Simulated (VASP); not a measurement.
# Si3Mo (Cmc2_1) in VASP: single point with PBE

Aim: the single point of Si3Mo with PBE.

Program: VASP 6.6.1. These are calculated values, not measurements. Logs are shortened: lines on timing, memory, paths and dates and some standing lists are left out, and cuts for length are marked.

## Step 1: The cell of the first run

The structure is orthorhombic, space group Cmc2_1 (No. 36). The conventional cell has a = 7.821 Å, b = 5.010 Å, c = 5.899 Å, α = 90.00°, β = 90.00°, γ = 90.00°. Within 3.4 Å of Si (site symmetry m) lie 10 Si at 2.54 to 3.27 Å and 3 Mo at 2.55 to 2.70 Å. Si (site symmetry 1) has 3 Mo at 2.54 to 2.64 Å and 9 Si at 2.54 to 3.39 Å within 3.4 Å. Within 3.4 Å of Mo (site symmetry m) lie 9 Si at 2.54 to 2.70 Å and 2 Mo at 3.16 Å.

## Step 2: Single point, PBE

The input, INCAR:

```
SYSTEM = Si3Mo
PREC = Accurate
ENCUT = 520
EDIFF = 1E-7
ISMEAR = 0
SIGMA = 0.1
LREAL = .False.
LASPH = .True.
NELM = 80
ALGO = Normal
ISIF = 2
LWAVE = .False.
LCHARG = .True.
GGA = PE
LELF = .True.
LVHAR = .True.
NBANDS = 36
```

The input, KPOINTS:

```
Automatic mesh
0
Gamma
  10 10 6
  0 0 0
```

The input, POSCAR:

```
Si3Mo
1.0
    3.9103574256     -2.5051455904      0.0000000000
    3.9103574256      2.5051455904      0.0000000000
    0.0000000000      0.0000000000      5.8985043107
Si Mo
6 2
Direct
    0.3990711335      0.6009288665      0.8726454387
    0.6009288665      0.3990711335      0.3726454387
    0.0068933866      0.4264677365      0.6821058466
    0.4264677365      0.0068933866      0.1821058466
    0.5735322635      0.9931066134      0.6821058466
    0.9931066134      0.5735322635      0.1821058466
    0.1131862927      0.8868137073      0.5144037516
    0.8868137073      0.1131862927      0.0144037516
```

Potentials or basis: VASP PAW PBE potentials, release 64 (Si, Mo_sv).

The run is started by

```
> cat potpaw_PBE.64/Si/POTCAR potpaw_PBE.64/Mo_sv/POTCAR > POTCAR
> mpirun -np 1 vasp_std > vasp.out
```

OUTCAR:

```text
SYSTEM = Si3Mo
   PREC = Accurate
   ENCUT = 520
   EDIFF = 1E-7
   ISMEAR = 0
   LREAL = .False.
   LASPH = .True.
   NELM = 80
   ISIF = 2
   GGA = PE

 ion  position               nearest neighbor table
   1  0.399  0.601  0.873-   3 2.54   5 2.54   7 2.55   8 2.58   4 2.67   6 2.67   8 2.70   5 2.82
                             3 2.82   2 3.12   2 3.12
   2  0.601  0.399  0.373-   4 2.54   6 2.54   8 2.55   7 2.58   5 2.67   3 2.67   7 2.70   4 2.82
                             6 2.82   1 3.12   1 3.12
   3  0.007  0.426  0.682-   7 2.54   1 2.54   5 2.56   5 2.56   7 2.58   8 2.64   2 2.67   1 2.82
                             6 3.02   6 3.02
   4  0.426  0.007  0.182-   8 2.54   2 2.54   6 2.56   6 2.56   8 2.58   7 2.64   1 2.67   2 2.82
                             5 3.02   5 3.02
   5  0.574  0.993  0.682-   7 2.54   1 2.54   3 2.56   3 2.56   7 2.58   8 2.64   2 2.67   1 2.82
                             4 3.02   4 3.02
   6  0.993  0.574  0.182-   8 2.54   2 2.54   4 2.56   4 2.56   8 2.58   7 2.64   1 2.67   2 2.82
                             3 3.02   3 3.02
   7  0.113  0.887  0.514-   3 2.54   5 2.54   1 2.55   2 2.58   5 2.58   3 2.58   6 2.64   4 2.64
                             2 2.70   8 3.16   8 3.16
   8  0.887  0.113  0.014-   4 2.54   6 2.54   2 2.55   1 2.58   6 2.58   4 2.58   3 2.64   5 2.64
                             1 2.70   7 3.16   7 3.16

  LATTYP: Found a base centered orthorhombic cell.
 ALAT       =     5.0102911808
 B/A-ratio  =     1.5609302072
 C/A-ratio  =     1.1772777465

  Lattice vectors:

 A1 = (  -3.9103574256,  -2.5051455904,   0.0000000000)
 A2 = (   3.9103574256,  -2.5051455904,   0.0000000000)
 A3 = (   0.0000000000,   0.0000000000,   5.8985043107)

Analysis of symmetry for initial positions (statically):
=====================================================================
 Subroutine PRICEL returns:
 Original cell was already a primitive cell.

 Routine SETGRP: Setting up the symmetry group for a
 base centered orthorhombic supercell.

 Subroutine GETGRP returns: Found  4 space group operations
 (whereof  2 operations were pure point group operations)
 out of a pool of  8 trial point group operations.

The static configuration has the point symmetry C_1h.
 The point group associated with its full space group is C_2v.

Analysis of symmetry for dynamics (positions and initial velocities):
=====================================================================
 Subroutine PRICEL returns:
 Original cell was already a primitive cell.

 Routine SETGRP: Setting up the symmetry group for a
 base centered orthorhombic supercell.

 Subroutine GETGRP returns: Found  4 space group operations
 (whereof  2 operations were pure point group operations)
 out of a pool of  8 trial point group operations.

The dynamic configuration has the point symmetry C_1h.
 The point group associated with its full space group is C_2v.

 Subroutine INISYM returns: Found  4 space group operations
 (whereof  2 operations are pure point group operations),
 and found     1 'primitive' translations

----------------------------------------------------------------------------------------

                                     Primitive cell

  volume of cell :     115.5637

  direct lattice vectors                    reciprocal lattice vectors
     3.910357426 -2.505145590  0.000000000     0.127865549 -0.199589198  0.000000000
     3.910357426  2.505145590  0.000000000     0.127865549  0.199589198  0.000000000
     0.000000000  0.000000000  5.898504311     0.000000000  0.000000000  0.169534504

  length of vectors
     4.643990700  4.643990700  5.898504311     0.237034695  0.237034695  0.169534504

  position of ions in fractional coordinates (direct lattice)
     0.399071134  0.600928866  0.872645439
     0.600928866  0.399071134  0.372645439
     0.006893387  0.426467737  0.682105847
     0.426467737  0.006893387  0.182105847
     0.573532263  0.993106613  0.682105847
     0.993106613  0.573532263  0.182105847
     0.113186293  0.886813707  0.514403752
     0.886813707  0.113186293  0.014403752

  ion indices of the primitive-cell ions
   primitive index   ion index
                 1           1
                 2           2
                 3           3
                 4           4
                 5           5
                 6           6
                 7           7
                 8           8

----------------------------------------------------------------------------------------

 KPOINTS: Automatic mesh

Automatic generation of k-mesh.
 Grid dimensions read from file:
 generate k-points for:   10   10    6

 Generating k-lattice:

  Cartesian coordinates                     Fractional coordinates (reciprocal lattice)
     0.012786555 -0.019958920  0.000000000     0.100000000 -0.000000000  0.000000000
     0.012786555  0.019958920  0.000000000    -0.000000000  0.100000000  0.000000000
     0.000000000  0.000000000  0.028255751     0.000000000  0.000000000  0.166666667

  Length of vectors
     0.023703470  0.023703470  0.028255751

  Shift w.r.t. Gamma in fractional coordinates (k-lattice)
     0.000000000  0.000000000  0.000000000

 Subroutine IBZKPT returns following result:
 ===========================================

 Found    124 irreducible k-points:

 Following reciprocal coordinates:
            Coordinates               Weight
  0.000000  0.000000  0.000000      1.000000
  0.100000 -0.000000  0.000000      4.000000
  0.200000 -0.000000  0.000000      4.000000
  0.300000 -0.000000  0.000000      4.000000
  0.400000 -0.000000  0.000000      4.000000
  0.500000 -0.000000  0.000000      2.000000
[... 16 lines left out ...]
  0.300000  0.300000  0.000000      2.000000
  0.400000  0.300000  0.000000      4.000000
 [... further k-points ...]
   k-points           NKPTS =    124   k-points in BZ     NKDIM =    124   number of bands    NBANDS=     36
   number of dos      NEDOS =    301   number of ions     NIONS =      8
   total plane-waves  NPLWV =  62208
   dimension x,y,z NGX =    36 NGY =   36 NGZ =   48
   dimension x,y,z NGXF=    72 NGYF=   72 NGZF=   96
   ions per type =               6   2
   NGX,Y,Z   is equivalent  to a cutoff of  12.89, 12.89, 13.53 a.u.
   NGXF,Y,Z  is equivalent  to a cutoff of  25.77, 25.77, 27.06 a.u.
 SYSTEM =  Si3Mo
   PREC   = accura    normal or accurate (medium, high low for compatibility)
   ISTART =      0    job   : 0-new  1-cont  2-samecut
   ICHARG =      2    charge: 1-file 2-atom 10-const
   ISPIN  =      1    spin polarized calculation?
   LNONCOLLINEAR =      F non collinear calculations
   LSORBIT =      F    spin-orbit coupling
   LASPH  =      T    aspherical Exc in radial PAW
   ENCUT  =  520.0 eV  38.22 Ry    6.18 a.u.   8.63  8.63 10.97*2*pi/ulx,y,z
   NELM   =     80;   NELMIN=  2; NELMDL= -5     # of ELM steps
   EDIFF  = 0.1E-06   stopping-criterion for ELM
   LREAL  =      F    real-space projection
   EDIFFG = 0.1E-05   stopping-criterion for IOM
   NSW    =      0    number of steps for IOM
   IBRION =     -1    ionic relax: 0-MD 1-quasi-New 2-CG
   NFREE  =      0    steps in history (QN), initial steepest desc. (CG)
   ISIF   =      2    stress and relaxation
   ISYM   =      2    0-nonsym 1-usesym 2-fastsym
   POTIM  = 0.5000    time-step for ionic-motion
   TEBEG  =    0.0;   TEEND  =   0.0 temperature during run
   PSTRESS=    0.0 pullay stress
   NELECT =      52.0000    total number of electrons
   NUPDOWN=      -1.0000    fix difference up-down
   EMIN   =  10.00;   EMAX   =-10.00  energy-range for DOS
   EFERMI =   0.00;   METHOD = LEGACY
   ISMEAR =     0;   SIGMA  =   0.10  broadening in eV -4-tet -1-fermi 0-gaus
   EFERMI_NEDOS =   21; number of points for ismear=-14 and -15
   IALGO  =     38    algorithm
   IMIX   =      4    mixing-type and parameters
     AMIX     =   0.40;   BMIX     =  1.00
     AMIX_MAG =   1.60;   BMIX_MAG =  1.00
  volume/ion in A,a.u.               =      14.45        97.48
  Fermi-wavevector in a.u.,A,eV,Ry     =   1.254495  2.370651 21.412264  1.573757
  Thomas-Fermi vector in A             =   2.388297
   LORBIT       =      0    0 simple, 1 ext, 2 COOP (PROOUT), +10 PAW based schemes
   GGA     = PE    functional components
   LHFCALC =     F    Hartree Fock is set to
   AEXX    =    0.0000 exact exchange contribution
   IVDW    =     0    specifies the selected vdW correction
   LEPSILON=     F    determine dielectric tensor
   LRPA    =     F    only Hartree local field effects (RPA)
 non-spin polarized calculation
 Gauss-broadening in eV      SIGMA  =   0.10
  energy-cutoff  :      520.00
  volume of cell :      115.56
 maximum number of plane-waves:      3146
   NGX = 17   NGY = 17   NGZ = 21

 number of electron      52.0000001 magnetization

 Free energy of the ion-electron system (eV)
  ---------------------------------------------------
  ext. energy  EPLUGINS =         0.00000000
  ---------------------------------------------------
  free energy    TOTEN  =       -54.98125110 eV

  energy without entropy =      -54.95960553  energy(sigma->0) =      -54.97042832

 E-fermi :  11.1324     XC(G=0): -11.8144

 val. band max:       11.1307857840   @ k =  -0.3000   0.1000   0.1667
 cond. band min:      11.1365939323   @ k =  -0.4000   0.3000   0.1667
 fundamental gap:      0.0058081483
 Fermi energy:        11.1324335503

 k-point     1 :       0.0000    0.0000    0.0000
  band No.  band energies     occupation
      1     -49.8327      2.00000
      2     -49.8119      2.00000
      3     -24.1525      2.00000
      4     -24.0328      2.00000
      5     -24.0097      2.00000
      6     -23.9713      2.00000
[... 28 lines left out ...]
     35      14.5253      0.00000
     36      15.0290      0.00000

 k-point     2 :       0.1000   -0.0000    0.0000
  band No.  band energies     occupation
      1     -49.8327      2.00000
      2     -49.8119      2.00000
      3     -24.1522      2.00000
      4     -24.0330      2.00000
      5     -24.0102      2.00000
      6     -23.9717      2.00000
[... 28 lines left out ...]
     35      14.5505      0.00000
     36      15.0194      0.00000

 k-point     3 :       0.2000   -0.0000    0.0000
  band No.  band energies     occupation
      1     -49.8326      2.00000
      2     -49.8119      2.00000
      3     -24.1517      2.00000
      4     -24.0334      2.00000
      5     -24.0116      2.00000
      6     -23.9729      2.00000
[... 28 lines left out ...]
     35      14.8706      0.00000
     36      15.4742      0.00000

 k-point     4 :       0.3000   -0.0000    0.0000
  band No.  band energies     occupation
      1     -49.8325      2.00000
      2     -49.8119      2.00000
      3     -24.1510      2.00000
      4     -24.0339      2.00000
      5     -24.0135      2.00000
      6     -23.9743      2.00000
[... 28 lines left out ...]
     35      15.2749      0.00000
     36      15.5320      0.00000

 k-point     5 :       0.4000   -0.0000    0.0000
  band No.  band energies     occupation
      1     -49.8325      2.00000
      2     -49.8119      2.00000
      3     -24.1504      2.00000
      4     -24.0342      2.00000
      5     -24.0150      2.00000
      6     -23.9753      2.00000
[... 655 lines left out ...]
 k-point    22 :      -0.2000    0.2000    0.0000
  band No.  band energies     occupation
      1     -49.8325      2.00000
      2     -49.8119      2.00000
      3     -24.1506      2.00000
      4     -24.0340      2.00000
      5     -24.0145      2.00000
      6     -23.9745      2.00000
[... 28 lines left out ...]
     35      15.3411      0.00000
     36      15.5491      0.00000

 k-point    23 :       0.3000    0.3000    0.0000
  band No.  band energies     occupation
      1     -49.8325      2.00000
      2     -49.8119      2.00000
      3     -24.1510      2.00000
      4     -24.0342      2.00000
      5     -24.0113      2.00000
      6     -23.9779      2.00000
[... 28 lines left out ...]
     35      14.6379      0.00000
     36      15.7110      0.00000

 k-point    24 :       0.4000    0.3000    0.0000
  band No.  band energies     occupation
      1     -49.8325      2.00000
      2     -49.8119      2.00000
      3     -24.1506      2.00000
      4     -24.0345      2.00000
      5     -24.0120      2.00000
      6     -23.9792      2.00000
[... 28 lines left out ...]
     35      15.2037      0.00000
     36      15.3461      0.00000

 [... further k-points ...]

------------------------ aborting loop because EDIFF is reached ----------------------------------------

  FORCE on cell =-STRESS in cart. coord.  units (eV):
  Direction    XX          YY          ZZ          XY          YZ          ZX
  --------------------------------------------------------------------------------------
  -------------------------------------------------------------------------------------
  Total        0.0658246      0.0679611      0.0832901      0.0000000      0.0000000      0.0000000
  in kB        0.9125936      0.9422149      1.1547357      0.0000000      0.0000000      0.0000000
  external PRESSURE =       1.0031814 kB  Pullay stress =       0.0000000 kB

 VOLUME and BASIS-vectors are now :
 -----------------------------------------------------------------------------
  energy-cutoff  :      520.00
  volume of cell :      115.56
      direct lattice vectors                 reciprocal lattice vectors
     3.910357426 -2.505145590  0.000000000     0.127865549 -0.199589198  0.000000000
     3.910357426  2.505145590  0.000000000     0.127865549  0.199589198  0.000000000
     0.000000000  0.000000000  5.898504311     0.000000000  0.000000000  0.169534504

 POSITION                                       TOTAL-FORCE (eV/Angst)
 -----------------------------------------------------------------------------------
      3.91036      0.50568      5.14730        -0.000000     -0.000647      0.000451
      3.91036     -0.50568      2.19805        -0.000000      0.000647      0.000451
      1.69460      1.05109      4.02340         0.004220      0.003031      0.001653
      1.69460     -1.05109      1.07415         0.004220     -0.003031      0.001653
      6.12612      1.05109      4.02340        -0.004220      0.003031      0.001653
      6.12612     -1.05109      1.07415        -0.004220     -0.003031      0.001653
      3.91036      1.93805      3.03421        -0.000000     -0.002357     -0.003757
      3.91036     -1.93805      0.08496        -0.000000      0.002357     -0.003757
 -----------------------------------------------------------------------------------
    total drift:                                0.000000     -0.000000     -0.000053

  FREE ENERGIE OF THE ION-ELECTRON SYSTEM (eV)
  ---------------------------------------------------
  free  energy   TOTEN  =       -54.9812510981 eV

  energy  without entropy=      -54.9596055341  energy(sigma->0) =      -54.97042832
```

Wall time 5.1 min (1 thread of Intel Xeon Platinum 8488C (Sapphire Rapids), shared host); peak memory 0.51 GiB.

What came out:

- Free energy: -54.9813 eV
- Pressure: 0.1 GPa
- Largest force: 0.005 eV/Å
- Band gap on the k mesh: zero (bands 26 and 27 overlap by 1.04 eV)

Forces in eV/Å, atoms in the order of the input:
```
Si   0.000 -0.001  0.000
Si   0.000  0.001  0.000
Si   0.004  0.003  0.002
Si   0.004 -0.003  0.002
Si  -0.004  0.003  0.002
Si  -0.004 -0.003  0.002
Mo   0.000 -0.002 -0.004
Mo   0.000  0.002 -0.004
```

Levels at points of the mesh, in eV from the Fermi level:
```csv
k point,band 23,band 24,band 25,band 26,band 27,band 28,band 29,band 30
"(0.00, 0.00, 0.00)",-2.60,-2.30,-1.66,-1.55,0.20,1.28,1.28,1.54
"(0.50, 0.00, 0.00)",-2.05,-2.05,-0.46,-0.09,0.30,0.38,0.54,1.41
"(0.50, 0.50, 0.00)",-2.20,-1.51,0.04,0.06,0.72,0.87,1.02,1.61
"(0.00, 0.00, 0.50)",-2.65,-2.65,-0.94,-0.94,0.61,0.61,1.75,1.75
"(0.50, 0.00, 0.50)",-1.85,-1.85,-0.34,-0.34,0.46,0.46,0.71,0.71
"(0.50, 0.50, 0.50)",-2.72,-2.72,0.67,0.67,1.07,1.07,1.46,1.46
```
